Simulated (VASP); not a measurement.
# Ho3N (Fm-3m) in VASP: notebook

The runs below take Ho3N through single point, with PBE.

All numbers are computed with VASP 6.6.1; they aren't measurements. Logs are shortened: lines on timing, memory, paths and dates and some standing lists are left out, and cuts for length are marked.

## 1. The cell of the first run

Symmetry: Fm-3m, No. 225, cubic system. The conventional cell has a = 7.138 Å, b = 7.138 Å, c = 7.138 Å, α = 90.00°, β = 90.00°, γ = 90.00°. Within 4.1 Å of Ho (site symmetry m-3m) lie 8 Ho at 3.09 Å and 6 N at 3.57 Å. Within 4.1 Å of Ho (site symmetry -43m) lie 4 N at 3.09 Å and 10 Ho at 3.09 to 3.57 Å. N (site symmetry m-3m) has 14 Ho at 3.09 to 3.57 Å within 4.1 Å.

The cell was built from a structure type or drawn by symmetry, and may not be a known phase.

## 2. Single point, PBE

Contents of INCAR:

```
SYSTEM = Ho3N
ALGO = Normal
EDIFF = 1E-6
ENCUT = 600
GGA = PE
GGA_COMPAT = .FALSE.
ISIF = 2
ISMEAR = 0
LASPH = .TRUE.
LCHARG = .FALSE.
LMAXMIX = 6
LREAL = .FALSE.
LWAVE = .FALSE.
NBANDS = 24
NELM = 200
PREC = Accurate
SIGMA = 0.2
```

Contents of KPOINTS:

```
k-points
0
G
  5 5 5
  0 0 0
```

Contents of POSCAR:

```
Ho3N
1.0
    0.0000000000      3.5688633937      3.5688633937
    3.5688633937      0.0000000000      3.5688633937
    3.5688633937      3.5688633937      0.0000000000
Ho N
3 1
Direct
    0.5000000000      0.5000000000      0.5000000000
    0.7500000000      0.7500000000      0.7500000000
    0.2500000000      0.2500000000      0.2500000000
    0.0000000000      0.0000000000      0.0000000000
```

Potentials or basis: VASP PAW PBE potentials, release 64 (Ho_3, N), 4f in core.

On the command line:

```console
cat potpaw_PBE.64/Ho_3/POTCAR potpaw_PBE.64/N/POTCAR > POTCAR
mpirun -np 1 vasp_std > vasp.out
```

OUTCAR:

```text
SYSTEM = Ho3N
   EDIFF = 1E-6
   ENCUT = 600
   GGA = PE
   ISIF = 2
   ISMEAR = 0
   LASPH = .TRUE.
   LREAL = .FALSE.
   NELM = 200
   PREC = Accurate

 ion  position               nearest neighbor table
   1  0.500  0.500  0.500-   3 3.09   3 3.09   3 3.09   2 3.09   3 3.09   2 3.09   2 3.09   2 3.09

   2  0.750  0.750  0.750-   1 3.09   1 3.09   1 3.09   1 3.09   3 3.57   3 3.57   3 3.57   3 3.57
                             3 3.57   3 3.57
   3  0.250  0.250  0.250-   1 3.09   1 3.09   1 3.09   1 3.09   2 3.57   2 3.57   2 3.57   2 3.57
                             2 3.57   2 3.57
   4  0.000  0.000  0.000-

  LATTYP: Found a face centered cubic cell.
 ALAT       =     7.1377267874

  Lattice vectors:

 A1 = (   0.0000000000,   3.5688633937,   3.5688633937)
 A2 = (   3.5688633937,   0.0000000000,   3.5688633937)
 A3 = (   3.5688633937,   3.5688633937,   0.0000000000)

Analysis of symmetry for initial positions (statically):
=====================================================================
 Subroutine PRICEL returns:
 Original cell was already a primitive cell.

 Routine SETGRP: Setting up the symmetry group for a
 face centered cubic supercell.

 Subroutine GETGRP returns: Found 48 space group operations
 (whereof 48 operations were pure point group operations)
 out of a pool of 48 trial point group operations.

The static configuration has the point symmetry O_h .

Analysis of symmetry for dynamics (positions and initial velocities):
=====================================================================
 Subroutine PRICEL returns:
 Original cell was already a primitive cell.

 Routine SETGRP: Setting up the symmetry group for a
 face centered cubic supercell.

 Subroutine GETGRP returns: Found 48 space group operations
 (whereof 48 operations were pure point group operations)
 out of a pool of 48 trial point group operations.

The dynamic configuration has the point symmetry O_h .

 Subroutine INISYM returns: Found 48 space group operations
 (whereof 48 operations are pure point group operations),
 and found     1 'primitive' translations

----------------------------------------------------------------------------------------

                                     Primitive cell

  volume of cell :      90.9117

  direct lattice vectors                    reciprocal lattice vectors
     0.000000000  3.568863394  3.568863394    -0.140100627  0.140100627  0.140100627
     3.568863394  0.000000000  3.568863394     0.140100627 -0.140100627  0.140100627
     3.568863394  3.568863394  0.000000000     0.140100627  0.140100627 -0.140100627

  length of vectors
     5.047135014  5.047135014  5.047135014     0.242661405  0.242661405  0.242661405

  position of ions in fractional coordinates (direct lattice)
     0.500000000  0.500000000  0.500000000
     0.750000000  0.750000000  0.750000000
     0.250000000  0.250000000  0.250000000
     0.000000000  0.000000000  0.000000000

  ion indices of the primitive-cell ions
   primitive index   ion index
                 1           1
                 2           2
                 3           3
                 4           4

----------------------------------------------------------------------------------------

 KPOINTS: k-points

Automatic generation of k-mesh.
 Grid dimensions read from file:
 generate k-points for:    5    5    5

 Generating k-lattice:

  Cartesian coordinates                     Fractional coordinates (reciprocal lattice)
    -0.028020125  0.028020125  0.028020125     0.200000000  0.000000000  0.000000000
     0.028020125 -0.028020125  0.028020125     0.000000000  0.200000000  0.000000000
     0.028020125  0.028020125 -0.028020125     0.000000000  0.000000000  0.200000000

  Length of vectors
     0.048532281  0.048532281  0.048532281

  Shift w.r.t. Gamma in fractional coordinates (k-lattice)
     0.000000000  0.000000000  0.000000000

 Subroutine IBZKPT returns following result:
 ===========================================

 Found     10 irreducible k-points:

 Following reciprocal coordinates:
            Coordinates               Weight
  0.000000  0.000000  0.000000      1.000000
  0.200000  0.000000  0.000000      8.000000
  0.400000  0.000000  0.000000      8.000000
  0.200000  0.200000  0.000000      6.000000
  0.400000  0.200000  0.000000     24.000000
 -0.400000  0.200000  0.000000     24.000000
 -0.200000  0.200000  0.000000     12.000000
  0.400000  0.400000  0.000000      6.000000
 -0.400000  0.400000  0.000000     12.000000
 -0.400000  0.400000  0.200000     24.000000
   k-points           NKPTS =     10   k-points in BZ     NKDIM =     10   number of bands    NBANDS=     24
   number of dos      NEDOS =    301   number of ions     NIONS =      4
   total plane-waves  NPLWV =  64000
   dimension x,y,z NGX =    40 NGY =   40 NGZ =   40
   dimension x,y,z NGXF=    80 NGYF=   80 NGZF=   80
   ions per type =               3   1
   NGX,Y,Z   is equivalent  to a cutoff of  13.18, 13.18, 13.18 a.u.
   NGXF,Y,Z  is equivalent  to a cutoff of  26.35, 26.35, 26.35 a.u.
 SYSTEM =  Ho3N
   PREC   = accura    normal or accurate (medium, high low for compatibility)
   ISTART =      0    job   : 0-new  1-cont  2-samecut
   ICHARG =      2    charge: 1-file 2-atom 10-const
   ISPIN  =      1    spin polarized calculation?
   LNONCOLLINEAR =      F non collinear calculations
   LSORBIT =      F    spin-orbit coupling
   LASPH  =      T    aspherical Exc in radial PAW
   ENCUT  =  600.0 eV  44.10 Ry    6.64 a.u.  10.08 10.08 10.08*2*pi/ulx,y,z
   NELM   =    200;   NELMIN=  2; NELMDL= -5     # of ELM steps
   EDIFF  = 0.1E-05   stopping-criterion for ELM
   LREAL  =      F    real-space projection
   EDIFFG = 0.1E-04   stopping-criterion for IOM
   NSW    =      0    number of steps for IOM
   IBRION =     -1    ionic relax: 0-MD 1-quasi-New 2-CG
   NFREE  =      0    steps in history (QN), initial steepest desc. (CG)
   ISIF   =      2    stress and relaxation
   ISYM   =      2    0-nonsym 1-usesym 2-fastsym
   POTIM  = 0.5000    time-step for ionic-motion
   TEBEG  =    0.0;   TEEND  =   0.0 temperature during run
   PSTRESS=    0.0 pullay stress
   NELECT =      32.0000    total number of electrons
   NUPDOWN=      -1.0000    fix difference up-down
   EMIN   =  10.00;   EMAX   =-10.00  energy-range for DOS
   EFERMI =   0.00;   METHOD = LEGACY
   ISMEAR =     0;   SIGMA  =   0.20  broadening in eV -4-tet -1-fermi 0-gaus
   EFERMI_NEDOS =   21; number of points for ismear=-14 and -15
   IALGO  =     38    algorithm
   IMIX   =      4    mixing-type and parameters
     AMIX     =   0.40;   BMIX     =  1.00
     AMIX_MAG =   1.60;   BMIX_MAG =  1.00
  volume/ion in A,a.u.               =      22.73       153.38
  Fermi-wavevector in a.u.,A,eV,Ry     =   1.155895  2.184324 18.178640  1.336092
  Thomas-Fermi vector in A             =   2.292519
   LORBIT       =      0    0 simple, 1 ext, 2 COOP (PROOUT), +10 PAW based schemes
   GGA     = PE    functional components
   LHFCALC =     F    Hartree Fock is set to
   AEXX    =    0.0000 exact exchange contribution
   IVDW    =     0    specifies the selected vdW correction
   LEPSILON=     F    determine dielectric tensor
   LRPA    =     F    only Hartree local field effects (RPA)
 non-spin polarized calculation
 Gauss-broadening in eV      SIGMA  =   0.20
  energy-cutoff  :      600.00
  volume of cell :       90.91
 maximum number of plane-waves:      3071
   NGX = 21   NGY = 21   NGZ = 21

 number of electron      31.9999997 magnetization

 Free energy of the ion-electron system (eV)
  ---------------------------------------------------
  ext. energy  EPLUGINS =         0.00000000
  ---------------------------------------------------
  free energy    TOTEN  =       -17.95681809 eV

  energy without entropy =      -17.86520466  energy(sigma->0) =      -17.91101137

 E-fermi :   3.5832     XC(G=0): -10.4759

 val. band max:        3.5155269633   @ k =   0.4000   0.4000   0.0000
 cond. band min:       3.5917789825   @ k =  -0.4000   0.4000   0.0000
 fundamental gap:      0.0762520192
 Fermi energy:         3.5832168989

 k-point     1 :       0.0000    0.0000    0.0000
  band No.  band energies     occupation
      1     -20.6962      2.00000
      2     -20.6962      2.00000
      3     -20.6962      2.00000
      4     -20.4751      2.00000
      5     -20.4751      2.00000
      6     -20.4751      2.00000
[... 16 lines left out ...]
     23       8.4726      0.00000
     24       8.4730      0.00000

 k-point     2 :       0.2000    0.0000    0.0000
  band No.  band energies     occupation
      1     -20.7715      2.00000
      2     -20.7587      2.00000
      3     -20.7587      2.00000
      4     -20.4187      2.00000
      5     -20.4187      2.00000
      6     -20.3299      2.00000
[... 16 lines left out ...]
     23       7.7032      0.00000
     24       7.7032      0.00000

 k-point     3 :       0.4000    0.0000    0.0000
  band No.  band energies     occupation
      1     -20.8275      2.00000
      2     -20.8275      2.00000
      3     -20.7681      2.00000
      4     -20.3626      2.00000
      5     -20.3626      2.00000
      6     -20.3315      2.00000
[... 16 lines left out ...]
     23       6.2995      0.00000
     24       6.2995      0.00000

 k-point     4 :       0.2000    0.2000    0.0000
  band No.  band energies     occupation
      1     -20.8390      2.00000
      2     -20.8390      2.00000
      3     -20.6724      2.00000
      4     -20.3710      2.00000
      5     -20.3471      2.00000
      6     -20.3471      2.00000
[... 16 lines left out ...]
     23       7.7013      0.00000
     24       7.9296      0.00000

 k-point     5 :       0.4000    0.2000    0.0000
  band No.  band energies     occupation
      1     -20.9024      2.00000
      2     -20.8864      2.00000
      3     -20.7009      2.00000
      4     -20.3455      2.00000
      5     -20.2920      2.00000
      6     -20.2861      2.00000
[... 16 lines left out ...]
     23       6.8200      0.00000
     24       7.1900      0.00000

 k-point     6 :      -0.4000    0.2000    0.0000
  band No.  band energies     occupation
      1     -20.8825      2.00000
      2     -20.8706      2.00000
      3     -20.7558      2.00000
      4     -20.4232      2.00000
      5     -20.3077      2.00000
      6     -20.2438      2.00000
[... 16 lines left out ...]
     23       5.8668      0.00000
     24       6.5458      0.00000

 k-point     7 :      -0.2000    0.2000    0.0000
  band No.  band energies     occupation
      1     -20.8253      2.00000
      2     -20.8163      2.00000
      3     -20.7978      2.00000
      4     -20.3810      2.00000
      5     -20.3375      2.00000
      6     -20.2636      2.00000
[... 16 lines left out ...]
     23       6.7154      0.00000
     24       7.2203      0.00000

 k-point     8 :       0.4000    0.4000    0.0000
  band No.  band energies     occupation
      1     -20.9799      2.00000
      2     -20.9799      2.00000
      3     -20.5899      2.00000
      4     -20.3283      2.00000
      5     -20.2181      2.00000
      6     -20.2181      2.00000
[... 16 lines left out ...]
     23       6.3366      0.00000
     24       7.9758      0.00000

 k-point     9 :      -0.4000    0.4000    0.0000
  band No.  band energies     occupation
      1     -20.9700      2.00000
      2     -20.9639      2.00000
      3     -20.5665      2.00000
      4     -20.5295      2.00000
      5     -20.2254      2.00000
      6     -20.1739      2.00000
[... 16 lines left out ...]
     23       6.3692      0.00000
     24       7.5323      0.00000

 k-point    10 :      -0.4000    0.4000    0.2000
  band No.  band energies     occupation
      1     -20.9852      2.00000
      2     -20.8399      2.00000
      3     -20.7234      2.00000
      4     -20.4761      2.00000
      5     -20.2260      2.00000
      6     -20.1942      2.00000
[... 16 lines left out ...]
     23       6.3217      0.00000
     24       6.5341      0.00000

------------------------ aborting loop because EDIFF is reached ----------------------------------------

  FORCE on cell =-STRESS in cart. coord.  units (eV):
  Direction    XX          YY          ZZ          XY          YZ          ZX
  --------------------------------------------------------------------------------------
  -------------------------------------------------------------------------------------
  Total        0.2121317      0.2121317      0.2121317     -0.0000000     -0.0000000      0.0000000
  in kB        3.7384910      3.7384910      3.7384910     -0.0000000     -0.0000000      0.0000000
  external PRESSURE =       3.7384910 kB  Pullay stress =       0.0000000 kB

 VOLUME and BASIS-vectors are now :
 -----------------------------------------------------------------------------
  energy-cutoff  :      600.00
  volume of cell :       90.91
      direct lattice vectors                 reciprocal lattice vectors
     0.000000000  3.568863394  3.568863394    -0.140100627  0.140100627  0.140100627
     3.568863394  0.000000000  3.568863394     0.140100627 -0.140100627  0.140100627
     3.568863394  3.568863394  0.000000000     0.140100627  0.140100627 -0.140100627

 POSITION                                       TOTAL-FORCE (eV/Angst)
 -----------------------------------------------------------------------------------
      3.56886      3.56886      3.56886         0.000000      0.000000      0.000000
      5.35330      5.35330      5.35330        -0.000000     -0.000000      0.000000
      1.78443      1.78443      1.78443         0.000000     -0.000000     -0.000000
      0.00000      0.00000      0.00000         0.000000      0.000000      0.000000
 -----------------------------------------------------------------------------------
    total drift:                               -0.000000      0.000000      0.000000

  FREE ENERGIE OF THE ION-ELECTRON SYSTEM (eV)
  ---------------------------------------------------
  free  energy   TOTEN  =       -17.9568180888 eV

  energy  without entropy=      -17.8652046592  energy(sigma->0) =      -17.91101137
```

Run time: 36 s. Hardware: 1 thread of Intel Xeon Platinum 8259CL at 2.50GHz (Skylake/Cascade Lake), shared host; peak memory 0.24 GiB.

Results:

```yaml
Free_energy: -17.9568 eV
Pressure: 0.4 GPa
Band_gap_on_the_k_mesh: zero (bands 16 and 17 overlap by 0.25 eV)
```

Levels at points of the mesh, in eV from the Fermi level:
```
           k point  band 14  band 15  band 16  band 17  band 18  band 19
(0.00, 0.00, 0.00)    -2.48    -1.46    -1.46     0.86     0.86     0.86
```

Caveat: spin-orbit coupling is left out, which moves the levels of the heavy elements; the 4f electrons are frozen in the core, so they carry no moment and show no levels; the run has no spin polarisation. With open d or f shells a metallic result of PBE can be an artefact of self-interaction; +U or a hybrid may open a gap.

## 3. Single point, PBE

This run uses another cell than the first one, of 22.81 Å³/atom.

Contents of INCAR:

```
SYSTEM = Ho3N
PREC = Accurate ; ENCUT = 600
EDIFF = 1E-6 ; ISMEAR = 0
SIGMA = 0.2 ; LREAL = .False.
LASPH = .True. ; NELM = 200
ALGO = Normal ; ISIF = 2
LWAVE = .False. ; LCHARG = .False.
GGA = PE ; NBANDS = 24
GGA_COMPAT = .False. ; LMAXMIX = 6
```

Contents of KPOINTS:

```
regular mesh
0
Gamma
  5 5 5
  0 0 0
```

Contents of POSCAR:

```
Ho3N
1.0
    0.0000000000      3.5733679600      3.5733679600
    3.5733679600      0.0000000000      3.5733679600
    3.5733679600      3.5733679600      0.0000000000
Ho N
3 1
Direct
    0.2500000000      0.2500000000      0.2500000000
    0.0000000000      0.0000000000      0.0000000000
    0.7500000000      0.7500000000      0.7500000000
    0.5000000000      0.5000000000      0.5000000000
```

Potentials or basis: VASP PAW PBE potentials, release 64 (Ho_3, N), 4f in core.

On the command line:

```console
cat potpaw_PBE.64/Ho_3/POTCAR potpaw_PBE.64/N/POTCAR > POTCAR
mpirun -np 1 vasp_std > vasp.out
```

Run time: 34 s. Hardware: 1 thread of Intel Xeon Platinum 8259CL at 2.50GHz (Skylake/Cascade Lake), shared host; peak memory 0.24 GiB.

It converged, with:

```yaml
Free_energy: -17.9575 eV
Pressure: 0.2 GPa
Band_gap_on_the_k_mesh: zero (bands 16 and 17 overlap by 0.25 eV)
```

Levels at points of the mesh, in eV from the Fermi level:
```
           k point  band 13  band 14  band 15  band 16  band 17  band 18  band 19  band 20
(0.00, 0.00, 0.00)    -2.47    -2.47    -1.45    -1.45     0.85     0.85     0.85     2.46
```

Caveat: spin-orbit coupling is left out, which moves the levels of the heavy elements; the 4f electrons are frozen in the core, so they carry no moment and show no levels; the run has no spin polarisation.
